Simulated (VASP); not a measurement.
# Al6O (P1) in VASP: relaxation of cell and atoms with PBE

Aim: the relaxation of cell and atoms of Al6O with PBE.

All numbers are computed with VASP 6.6.1; they aren't measurements. Logs are shortened: lines on timing, memory, paths and dates and some standing lists are left out, and cuts for length are marked.

## (1) The cell of the first run

The typed cell holds 7 atoms: a = 2.827 Å, b = 2.875 Å, c = 14.817 Å, α = 92.01°, β = 89.94°, γ = 120.46°.

## (2) Relaxation of cell and atoms, PBE

The input, INCAR:

```
PREC = Accurate
ENCUT = 600
EDIFF = 1E-6
ISMEAR = 0
SIGMA = 0.2
LREAL = F
LASPH = T
NELM = 80
ALGO = Normal
ISIF = 3
LWAVE = F
LCHARG = F
GGA = PE
IBRION = 2
NSW = 80
EDIFFG = -0.025
```

The input, KPOINTS:

```
Automatic mesh
0
Gamma
  12 12 2
```

The input, POSCAR:

```
Al6O
1.0
    2.8271947318     -0.0251290204      0.0012532355
   -1.4353597359      2.4905137836     -0.0510527495
    0.0062905206     -0.2922664336     14.8140942976
Al O
6 1
Direct
    0.3492995796      0.6877681281      0.0672359148
   -0.0089262911     -0.0262695413      0.8611636458
    0.6753387303      0.3163761850      0.7064705055
   -0.0002812513      0.0171176854      0.3794014007
    0.3184374654      0.6607522805      0.5419560493
    0.6439442549      0.3281652435      0.2245543820
    1.0221875122      0.0160900189      0.0002181019
```

Potentials or basis: VASP PAW PBE potentials, release 64 (Al, O).

On the command line:

```sh
cat potpaw_PBE.64/Al/POTCAR potpaw_PBE.64/O/POTCAR > POTCAR
mpirun -np 1 vasp_std > vasp.out
```

OUTCAR:

```text
PREC = Accurate
   ENCUT = 600
   EDIFF = 1E-6
   ISMEAR = 0
   LREAL = F
   LASPH = T
   NELM = 80
   ISIF = 3
   GGA = PE
   IBRION = 2
   NSW = 80
   EDIFFG = -0.025

 ion  position               nearest neighbor table
   1  0.349  0.688  0.067-   7 1.90   7 1.92   7 1.93   6 2.77   6 2.87   6 2.92
   2  0.991  0.974  0.861-   7 2.06   3 2.76   3 2.84   3 2.86
   3  0.675  0.316  0.706-   2 2.76   2 2.84   2 2.86   5 2.88   5 2.93   5 3.02
   4  1.000  0.017  0.379-   6 2.80   6 2.80   5 2.84   6 2.85   5 2.95   5 2.96
   5  0.318  0.661  0.542-   4 2.84   3 2.88   3 2.93   4 2.95   4 2.96   3 3.02
   6  0.644  0.328  0.225-   1 2.77   4 2.80   4 2.80   4 2.85   1 2.87   1 2.92
   7  0.022  0.016  0.000-   1 1.90   1 1.92   1 1.93   2 2.06

  LATTYP: Found a triclinic cell.
 ALAT       =     2.8749822366
 B/A-ratio  =     0.9834170969
 C/A-ratio  =     5.1537634625
 COS(alpha) =     0.0010430225
 COS(beta)  =     0.0350533761
 COS(gamma) =     0.5069461389

  Lattice vectors:

 A1 = (   1.4353597359,  -2.4905137836,   0.0510527495)
 A2 = (   2.8271947318,  -0.0251290204,   0.0012532355)
 A3 = (   0.0062905206,  -0.2922664336,  14.8140942976)

Analysis of symmetry for initial positions (statically):
=====================================================================
 Subroutine PRICEL returns:
 Original cell was already a primitive cell.

 Routine SETGRP: Setting up the symmetry group for a
 triclinic supercell.

 Subroutine GETGRP returns: Found  1 space group operations
 (whereof  1 operations were pure point group operations)
 out of a pool of  2 trial point group operations.

The static configuration has the point symmetry C_1 .

Analysis of symmetry for dynamics (positions and initial velocities):
=====================================================================
 Subroutine PRICEL returns:
 Original cell was already a primitive cell.

 Routine SETGRP: Setting up the symmetry group for a
 triclinic supercell.

 Subroutine GETGRP returns: Found  1 space group operations
 (whereof  1 operations were pure point group operations)
 out of a pool of  2 trial point group operations.

The dynamic configuration has the point symmetry C_1 .

 Subroutine INISYM returns: Found  1 space group operations
 (whereof  1 operations are pure point group operations),
 and found     1 'primitive' translations

----------------------------------------------------------------------------------------

                                     Primitive cell
[... 126 lines left out ...]
   GGA     = PE    functional components
   LHFCALC =     F    Hartree Fock is set to
   AEXX    =    0.0000 exact exchange contribution
   IVDW    =     0    specifies the selected vdW correction
   LEPSILON=     F    determine dielectric tensor
   LRPA    =     F    only Hartree local field effects (RPA)
 conjugate gradient relaxation of ions
 non-spin polarized calculation
 Gauss-broadening in eV      SIGMA  =   0.20
  energy-cutoff  :      600.00
  volume of cell :      103.73
 maximum number of plane-waves:      3486
   NGX = 11   NGY = 11   NGZ = 59

--------------------------------------- Ionic step        1  -------------------------------------------

 number of electron      23.9999999 magnetization

 Free energy of the ion-electron system (eV)
  ---------------------------------------------------
  ext. energy  EPLUGINS =         0.00000000
  ---------------------------------------------------
  free energy    TOTEN  =       -31.47968019 eV

  energy without entropy =      -31.42901370  energy(sigma->0) =      -31.45434694

------------------------ aborting loop because EDIFF is reached ----------------------------------------

  FORCE on cell =-STRESS in cart. coord.  units (eV):
  Direction    XX          YY          ZZ          XY          YZ          ZX
  --------------------------------------------------------------------------------------
  -------------------------------------------------------------------------------------
  Total        1.2002635      0.9443018     -1.1583348      0.4874397      0.9509087      0.0757084
  in kB       18.5384011     14.5850018    -17.8908007      7.5286411     14.6870467      1.1693375
  external PRESSURE =       5.0775340 kB  Pullay stress =       0.0000000 kB
[... 104 lines left out ...]
  FREE ENERGIE OF THE ION-ELECTRON SYSTEM (eV)
  ---------------------------------------------------
  free  energy   TOTEN  =       -31.5535343285 eV

  energy  without entropy=      -31.5016541568  energy(sigma->0) =      -31.52759424

[... ionic steps 4 to 13 ...]

--------------------------------------- Ionic step       14  -------------------------------------------

 number of electron      23.9999999 magnetization

------------------------ aborting loop because EDIFF is reached ----------------------------------------
[... 77 lines left out ...]
--------------------------------------- Ionic step       16  -------------------------------------------

 number of electron      23.9999998 magnetization

 Free energy of the ion-electron system (eV)
  ---------------------------------------------------
  ext. energy  EPLUGINS =         0.00000000
  ---------------------------------------------------
  free energy    TOTEN  =       -31.58173803 eV

  energy without entropy =      -31.52987924  energy(sigma->0) =      -31.55580863

 E-fermi :   8.1385     XC(G=0): -10.3204

 val. band max:        8.1347098032   @ k =  -0.3333   0.4167  -0.0000
 cond. band min:       8.1386092619   @ k =   0.3333   0.0833   0.5000
 fundamental gap:      0.0038994586
 Fermi energy:         8.1384596481

 k-point     1 :       0.0000    0.0000    0.0000
  band No.  band energies     occupation
      1     -13.7899      2.00000
      2      -2.7993      2.00000
      3      -2.6125      2.00000
      4      -1.2504      2.00000
      5      -1.1149      2.00000
      6       1.4653      2.00000
[... 433 lines left out ...]
      3       0.5312      2.00000
      4       1.4653      2.00000
      5       1.8027      2.00000
      6       2.5332      2.00000
[... 8 lines left out ...]
     15       9.1905      0.00000
     16       9.6029      0.00000

 [... further k-points ...]

------------------------ aborting loop because EDIFF is reached ----------------------------------------

  FORCE on cell =-STRESS in cart. coord.  units (eV):
  Direction    XX          YY          ZZ          XY          YZ          ZX
  --------------------------------------------------------------------------------------
  -------------------------------------------------------------------------------------
  Total        0.0133240      0.0101055     -0.0466274     -0.0111931      0.0400174      0.0188201
  in kB        0.2044598      0.1550699     -0.7155049     -0.1717593      0.6140732      0.2887978
  external PRESSURE =      -0.1186584 kB  Pullay stress =       0.0000000 kB
[... 22 lines left out ...]
  FREE ENERGIE OF THE ION-ELECTRON SYSTEM (eV)
  ---------------------------------------------------
  free  energy   TOTEN  =       -31.5817380296 eV

  energy  without entropy=      -31.5298792372  energy(sigma->0) =      -31.55580863

 reached required accuracy - stopping structural energy minimisation
```

CONTCAR:

```text
Al6O
   1.00000000000000
     2.8779203997629770    0.0021372744955999    0.0017217310538343
    -1.4370064224701660    2.4965013231909028   -0.0041832359009145
     0.0089223140192375   -0.0214412043229114   14.5259179589170611
  Al              O
     6     1
Direct
     0.3357500392942936    0.6684356178278028    0.0693787652821845
     0.0048164681062464    0.9986676909096386    0.8621954382349318
     0.6653478486300182    0.3249322949994458    0.6990781221785524
     0.9945646382500829    0.0030622911673750    0.3814686897010525
     0.3300803430817214    0.6629686927891512    0.5407409154539529
     0.6668184545603966    0.3403207967880408    0.2240649523516815
     0.0026222080772338    0.0016126156185476    0.0040731167976434

  0.00000000E+00  0.00000000E+00  0.00000000E+00
  0.00000000E+00  0.00000000E+00  0.00000000E+00
  0.00000000E+00  0.00000000E+00  0.00000000E+00
  0.00000000E+00  0.00000000E+00  0.00000000E+00
  0.00000000E+00  0.00000000E+00  0.00000000E+00
  0.00000000E+00  0.00000000E+00  0.00000000E+00
  0.00000000E+00  0.00000000E+00  0.00000000E+00
```

Wall time 19 min (1 thread of Intel Xeon 6975P-C (Granite Rapids), shared host); peak memory 0.44 GiB.

What came out:

```
Free energy                           : -31.5817 eV
Relaxed volume                        : 14.92 Å³/atom
Relaxed cell                          : a = 2.878 Å, b = 2.881 Å, c = 14.526 Å, α = 90.17°, β = 89.93°, γ = 119.88°
Space group after relaxing (to 0.1 Å) : P3m1 (No. 156)
Energy gained by relaxing             : 14.6 meV/atom
Ionic steps                           : 16
Pressure after relaxing               : 0.0 GPa
Largest force after relaxing          : 0.015 eV/Å
Band gap on the k mesh                : zero (bands 12 and 13 overlap by 4.00 eV)
```

Forces on the atoms (eV/Å):
```
Al  -0.005  0.012  0.006
Al  -0.014 -0.004 -0.003
Al  -0.004  0.013  0.002
Al   0.014 -0.004 -0.001
Al   0.000  0.004  0.009
Al   0.004 -0.014 -0.006
O    0.006 -0.008 -0.007
```

Step by step:
```tsv
step	energy change (eV)	largest force (eV/Å)	pressure (GPa)	volume (Å³)
1	0.0000	0.5085	0.51	103.73
2	-0.0559	0.3345	-0.01	104.43
3	-0.0739	0.4512	-0.36	105.13
4	-0.0871	0.1629	-0.21	104.73
5	-0.0887	0.1805	-0.12	104.53
6	-0.0937	0.1252	0.14	104.22
7	-0.0961	0.0999	0.52	103.81
8	-0.0989	0.0626	-0.12	104.47
9	-0.0989	0.0612	-0.22	104.58
10	-0.1004	0.0395	-0.09	104.48
11	-0.1007	0.0741	-0.01	104.42
12	-0.1012	0.0295	0.00	104.36
13	-0.1013	0.0299	0.01	104.34
14	-0.1015	0.0265	0.02	104.34
15	-0.1019	0.0333	0.04	104.35
16	-0.1021	0.0153	-0.01	104.41
```

Final structure:
```
Al O
1.0
     2.87792    0.00214    0.00172
    -1.43701    2.49650   -0.00418
     0.00892   -0.02144   14.52592
Al O
6 1
Direct
  0.33575 0.66844 0.06938
  0.00482 0.99867 0.86220
  0.66535 0.32493 0.69908
  0.99456 0.00306 0.38147
  0.33008 0.66297 0.54074
  0.66682 0.34032 0.22406
  0.00262 0.00161 0.00407
```
